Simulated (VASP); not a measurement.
# AlAs5 (Fmmm) in VASP: single point with PBE

Aim: the single point of AlAs5 with PBE.

All numbers are computed with VASP 6.6.1; they aren't measurements. Logs are shortened: lines on timing, memory, paths and dates and some standing lists are left out, and cuts for length are marked.

### 1 The cell of the first run

The typed cell holds 6 atoms: a = 6.450 Å, b = 6.450 Å, c = 4.847 Å, α = 67.93°, β = 67.93°, γ = 44.14°.

The cell was generated, and may not be a known phase.

### 2 Single point, PBE

File INCAR:

```
PREC     = Accurate       # precision mode
ENCUT    = 500            # plane-wave cutoff, eV
EDIFF    = 1E-6           # SCF threshold, eV
ISMEAR   = 0              # smearing method
SIGMA    = 0.2            # smearing width, eV
LREAL    = False          # projectors in reciprocal space
LASPH    = True           # aspherical terms in the spheres
NELM     = 120            # most SCF steps
ALGO     = Normal         # electronic algorithm
ISIF     = 2              # what is computed and relaxed
LWAVE    = False          # write WAVECAR
LCHARG   = False          # write CHGCAR
GGA      = PE             # functional
NBANDS   = 23             # bands
GGA_COMPAT= False
```

File KPOINTS:

```
Automatic mesh
0
Gamma
  4 4 4
```

File POSCAR:

```
AlAs5
1.0
    0.0000000000      3.4273979421      5.4638655290
    3.4279012188      0.0000000000      5.4638655290
    3.4279012188      3.4273979421      0.0000000000
Al As
1 5
Direct
    0.5000000000      0.5000000000      0.5000000000
    0.8693772270      0.8693772270      0.6306227730
    0.6306227730      0.6306227730      0.8693772270
    0.1306227730      0.1306227730      0.3693772270
    0.3693772270      0.3693772270      0.1306227730
    0.0000000000      0.0000000000      0.0000000000
```

Potentials or basis: VASP PAW PBE potentials, release 64 (Al, As).

Command:

```sh
$ cat potpaw_PBE.64/Al/POTCAR potpaw_PBE.64/As/POTCAR > POTCAR
$ mpirun -np 1 vasp_std > vasp.out
```

OUTCAR:

```text
PREC = Accurate
   ENCUT = 500
   EDIFF = 1E-6
   ISMEAR = 0
   LREAL = False
   LASPH = True
   NELM = 120
   ISIF = 2
   GGA = PE

 ion  position               nearest neighbor table
   1  0.500  0.500  0.500-   4 2.81   4 2.81   5 2.81   3 2.81   5 2.81   3 2.81   2 2.81   2 2.81

   2  0.869  0.869  0.631-   3 2.61   1 2.81   1 2.81   6 2.81   6 2.81   4 2.85
   3  0.631  0.631  0.869-   2 2.61   1 2.81   1 2.81   6 2.81   6 2.81   5 2.85
   4  0.131  0.131  0.369-   5 2.61   6 2.81   6 2.81   1 2.81   1 2.81   2 2.85
   5  0.369  0.369  0.131-   4 2.61   6 2.81   1 2.81   6 2.81   1 2.81   3 2.85
   6  0.000  0.000  0.000-   3 2.81   3 2.81   2 2.81   2 2.81   4 2.81   4 2.81   5 2.81   5 2.81

  LATTYP: Found a face centered orthorhombic cell.
 ALAT       =     6.8547958842
 B/A-ratio  =     1.0001468393
 C/A-ratio  =     1.5941730786

  Lattice vectors:

 A1 = (   3.4279012188,   0.0000000000,  -5.4638655290)
 A2 = (   0.0000000000,   3.4273979421,  -5.4638655290)
 A3 = (   3.4279012188,   3.4273979421,   0.0000000000)

Analysis of symmetry for initial positions (statically):
=====================================================================
 Subroutine PRICEL returns:
 Original cell was already a primitive cell.

 Routine SETGRP: Setting up the symmetry group for a
 face centered orthorhombic supercell.

 Subroutine GETGRP returns: Found  8 space group operations
 (whereof  8 operations were pure point group operations)
 out of a pool of  8 trial point group operations.

The static configuration has the point symmetry D_2h.

Analysis of symmetry for dynamics (positions and initial velocities):
=====================================================================
 Subroutine PRICEL returns:
 Original cell was already a primitive cell.

 Routine SETGRP: Setting up the symmetry group for a
 face centered orthorhombic supercell.

 Subroutine GETGRP returns: Found  8 space group operations
 (whereof  8 operations were pure point group operations)
 out of a pool of  8 trial point group operations.

The dynamic configuration has the point symmetry D_2h.

 Subroutine INISYM returns: Found  8 space group operations
 (whereof  8 operations are pure point group operations),
 and found     1 'primitive' translations

----------------------------------------------------------------------------------------

                                     Primitive cell

  volume of cell :     128.3875

  direct lattice vectors                    reciprocal lattice vectors
     0.000000000  3.427397942  5.463865529    -0.145861846  0.145883264  0.091510305
     3.427901219  0.000000000  5.463865529     0.145861846 -0.145883264  0.091510305
     3.427901219  3.427397942  0.000000000     0.145861846  0.145883264 -0.091510305

  length of vectors
     6.449874663  6.450142114  4.847428537     0.225680617  0.225680617  0.225680617

  position of ions in fractional coordinates (direct lattice)
     0.500000000  0.500000000  0.500000000
     0.869377227  0.869377227  0.630622773
     0.630622773  0.630622773  0.869377227
     0.130622773  0.130622773  0.369377227
     0.369377227  0.369377227  0.130622773
     0.000000000  0.000000000  0.000000000

  ion indices of the primitive-cell ions
   primitive index   ion index
                 1           1
                 2           2
                 3           3
                 4           4
                 5           5
                 6           6

----------------------------------------------------------------------------------------

 KPOINTS: Automatic mesh

Automatic generation of k-mesh.
 Grid dimensions read from file:
 generate k-points for:    4    4    4

 Generating k-lattice:

  Cartesian coordinates                     Fractional coordinates (reciprocal lattice)
    -0.036465462  0.036470816  0.022877576     0.250000000  0.000000000  0.000000000
     0.036465462 -0.036470816  0.022877576     0.000000000  0.250000000 -0.000000000
     0.036465462  0.036470816 -0.022877576    -0.000000000 -0.000000000  0.250000000

  Length of vectors
     0.056420154  0.056420154  0.056420154

  Shift w.r.t. Gamma in fractional coordinates (k-lattice)
     0.000000000  0.000000000  0.000000000

 Subroutine IBZKPT returns following result:
 ===========================================

 Found     18 irreducible k-points:

 Following reciprocal coordinates:
            Coordinates               Weight
  0.000000  0.000000  0.000000      1.000000
  0.250000  0.000000  0.000000      8.000000
  0.500000  0.000000  0.000000      4.000000
  0.250000  0.250000  0.000000      2.000000
  0.500000  0.250000  0.000000      8.000000
 -0.250000  0.250000 -0.000000      4.000000
[... 10 lines left out ...]
 -0.250000  0.250000  0.500000      2.000000
  0.000000  0.500000  0.500000      1.000000
   k-points           NKPTS =     18   k-points in BZ     NKDIM =     18   number of bands    NBANDS=     23
   number of dos      NEDOS =    301   number of ions     NIONS =      6
   total plane-waves  NPLWV =  82944
   dimension x,y,z NGX =    48 NGY =   48 NGZ =   36
   dimension x,y,z NGXF=    96 NGYF=   96 NGZF=   72
   ions per type =               1   5
   NGX,Y,Z   is equivalent  to a cutoff of  12.37, 12.37, 12.35 a.u.
   NGXF,Y,Z  is equivalent  to a cutoff of  24.74, 24.74, 24.69 a.u.
 SYSTEM =  unknown system
   PREC   = accura    normal or accurate (medium, high low for compatibility)
   ISTART =      0    job   : 0-new  1-cont  2-samecut
   ICHARG =      2    charge: 1-file 2-atom 10-const
   ISPIN  =      1    spin polarized calculation?
   LNONCOLLINEAR =      F non collinear calculations
   LSORBIT =      F    spin-orbit coupling
   LASPH  =      T    aspherical Exc in radial PAW
   ENCUT  =  500.0 eV  36.75 Ry    6.06 a.u.  11.76 11.76  8.84*2*pi/ulx,y,z
   NELM   =    120;   NELMIN=  2; NELMDL= -5     # of ELM steps
   EDIFF  = 0.1E-05   stopping-criterion for ELM
   LREAL  =      F    real-space projection
   EDIFFG = 0.1E-04   stopping-criterion for IOM
   NSW    =      0    number of steps for IOM
   IBRION =     -1    ionic relax: 0-MD 1-quasi-New 2-CG
   NFREE  =      0    steps in history (QN), initial steepest desc. (CG)
   ISIF   =      2    stress and relaxation
   ISYM   =      2    0-nonsym 1-usesym 2-fastsym
   POTIM  = 0.5000    time-step for ionic-motion
   TEBEG  =    0.0;   TEEND  =   0.0 temperature during run
   PSTRESS=    0.0 pullay stress
   NELECT =      28.0000    total number of electrons
   NUPDOWN=      -1.0000    fix difference up-down
   EMIN   =  10.00;   EMAX   =-10.00  energy-range for DOS
   EFERMI =   0.00;   METHOD = LEGACY
   ISMEAR =     0;   SIGMA  =   0.20  broadening in eV -4-tet -1-fermi 0-gaus
   EFERMI_NEDOS =   21; number of points for ismear=-14 and -15
   IALGO  =     38    algorithm
   IMIX   =      4    mixing-type and parameters
     AMIX     =   0.40;   BMIX     =  1.00
     AMIX_MAG =   1.60;   BMIX_MAG =  1.00
  volume/ion in A,a.u.               =      21.40       144.40
  Fermi-wavevector in a.u.,A,eV,Ry     =   0.985417  1.862167 13.211883  0.971046
  Thomas-Fermi vector in A             =   2.116722
   LORBIT       =      0    0 simple, 1 ext, 2 COOP (PROOUT), +10 PAW based schemes
   GGA     = PE    functional components
   LHFCALC =     F    Hartree Fock is set to
   AEXX    =    0.0000 exact exchange contribution
   IVDW    =     0    specifies the selected vdW correction
   LEPSILON=     F    determine dielectric tensor
   LRPA    =     F    only Hartree local field effects (RPA)
 non-spin polarized calculation
 Gauss-broadening in eV      SIGMA  =   0.20
  energy-cutoff  :      500.00
  volume of cell :      128.39
 maximum number of plane-waves:      3268
   NGX = 23   NGY = 23   NGZ = 17

 number of electron      28.0000002 magnetization

 Free energy of the ion-electron system (eV)
  ---------------------------------------------------
  ext. energy  EPLUGINS =         0.00000000
  ---------------------------------------------------
  free energy    TOTEN  =       -25.53168333 eV

  energy without entropy =      -25.48262215  energy(sigma->0) =      -25.50715274

 E-fermi :   5.2867     XC(G=0):  -9.8533

 val. band max:        5.1936398538   @ k =   0.5000   0.5000   0.0000
 cond. band min:       5.3234715254   @ k =   0.0000   0.0000   0.0000
 fundamental gap:      0.1298316716
 Fermi energy:         5.2867278248

 k-point     1 :       0.0000    0.0000    0.0000
  band No.  band energies     occupation
      1      -9.2103      2.00000
      2      -4.9605      2.00000
      3      -4.9467      2.00000
      4      -4.7987      2.00000
      5      -4.2784      2.00000
      6      -0.4117      2.00000
[... 15 lines left out ...]
     22       9.1762      0.00000
     23      10.8509      0.00000

 k-point     2 :       0.2500    0.0000    0.0000
  band No.  band energies     occupation
      1      -8.8398      2.00000
      2      -5.9636      2.00000
      3      -5.2486      2.00000
      4      -4.8064      2.00000
      5      -3.9073      2.00000
      6      -0.6532      2.00000
[... 15 lines left out ...]
     22      10.2058      0.00000
     23      10.3493      0.00000

 k-point     3 :       0.5000    0.0000    0.0000
  band No.  band energies     occupation
      1      -8.0912      2.00000
      2      -7.1805      2.00000
      3      -5.3702      2.00000
      4      -4.9787      2.00000
      5      -3.5807      2.00000
      6       0.1311      2.00000
[... 15 lines left out ...]
     22      10.0022      0.00000
     23      10.2699      0.00000
[... 339 lines left out ...]
 k-point    17 :      -0.2500    0.2500    0.5000
  band No.  band energies     occupation
      1      -6.9258      2.00000
      2      -6.9250      2.00000
      3      -6.5582      2.00000
      4      -4.6869      2.00000
      5      -4.6861      2.00000
      6      -1.8629      2.00000
[... 15 lines left out ...]
     22       9.7693      0.00000
     23       9.7701      0.00000

 k-point    18 :       0.0000    0.5000    0.5000
  band No.  band energies     occupation
      1      -7.2147      2.00000
      2      -6.5584      2.00000
      3      -6.2170      2.00000
      4      -5.8733      2.00000
      5      -3.6400      2.00000
      6      -1.8320      2.00000
[... 15 lines left out ...]
     22       9.8363      0.00000
     23      10.8165      0.00000

------------------------ aborting loop because EDIFF is reached ----------------------------------------

  FORCE on cell =-STRESS in cart. coord.  units (eV):
  Direction    XX          YY          ZZ          XY          YZ          ZX
  --------------------------------------------------------------------------------------
  -------------------------------------------------------------------------------------
  Total        0.2142580      0.2225618      0.2498200     -0.0000000      0.0000000      0.0000000
  in kB        2.6737748      2.7774002      3.1175609     -0.0000000      0.0000000      0.0000000
  external PRESSURE =       2.8562453 kB  Pullay stress =       0.0000000 kB

 VOLUME and BASIS-vectors are now :
 -----------------------------------------------------------------------------
  energy-cutoff  :      500.00
  volume of cell :      128.39
      direct lattice vectors                 reciprocal lattice vectors
     0.000000000  3.427397942  5.463865529    -0.145861846  0.145883264  0.091510305
     3.427901219  0.000000000  5.463865529     0.145861846 -0.145883264  0.091510305
     3.427901219  3.427397942  0.000000000     0.145861846  0.145883264 -0.091510305

 POSITION                                       TOTAL-FORCE (eV/Angst)
 -----------------------------------------------------------------------------------
      3.42790      3.42740      5.46387         0.000000      0.000000     -0.000000
      5.14185      5.14110      9.50032        -0.000000      0.000000     -0.026092
      5.14185      5.14110      6.89128        -0.000000      0.000000      0.026092
      1.71395      1.71370      1.42741         0.000000     -0.000000      0.026092
      1.71395      1.71370      4.03645         0.000000     -0.000000     -0.026092
      0.00000      0.00000      0.00000        -0.000000     -0.000000      0.000000
 -----------------------------------------------------------------------------------
    total drift:                                0.000000      0.000000     -0.000000

  FREE ENERGIE OF THE ION-ELECTRON SYSTEM (eV)
  ---------------------------------------------------
  free  energy   TOTEN  =       -25.5316833287 eV

  energy  without entropy=      -25.4826221513  energy(sigma->0) =      -25.50715274
```

It took 48 s on 1 thread of Intel Xeon 8481C, shared host; peak memory 0.27 GiB.

What came out:

- Free energy: -25.5317 eV
- Pressure: 0.3 GPa
- Largest force: 0.026 eV/Å
- Band gap on the k mesh: zero (bands 14 and 15 overlap by 1.44 eV)

Forces on the atoms (eV/Å):
```
Al   0.000  0.000  0.000
As   0.000  0.000 -0.026
As   0.000  0.000  0.026
As   0.000  0.000  0.026
As   0.000  0.000 -0.026
As   0.000  0.000  0.000
```

Levels at points of the mesh, in eV from the Fermi level:
```
           k point  band 11  band 12  band 13  band 14  band 15  band 16  band 17  band 18
(0.00, 0.00, 0.00)    -1.70    -1.70    -1.07    -0.32     0.04     0.77     1.81     1.82
(0.50, 0.00, 0.00)    -2.91    -2.14    -1.30    -1.20     0.06     0.44     2.60     2.71
(0.50, 0.50, 0.00)    -1.77    -1.77    -1.37    -1.37    -0.09     0.42     0.42     0.55
(0.50, 0.00, 0.50)    -1.36    -0.90     0.09     0.94     1.18     1.34     1.82     2.30
(0.00, 0.50, 0.50)    -1.36    -0.90     0.09     0.93     1.18     1.34     1.82     2.30
```

The gap in the log of VASP goes by the Fermi energy; the results here count the filled bands.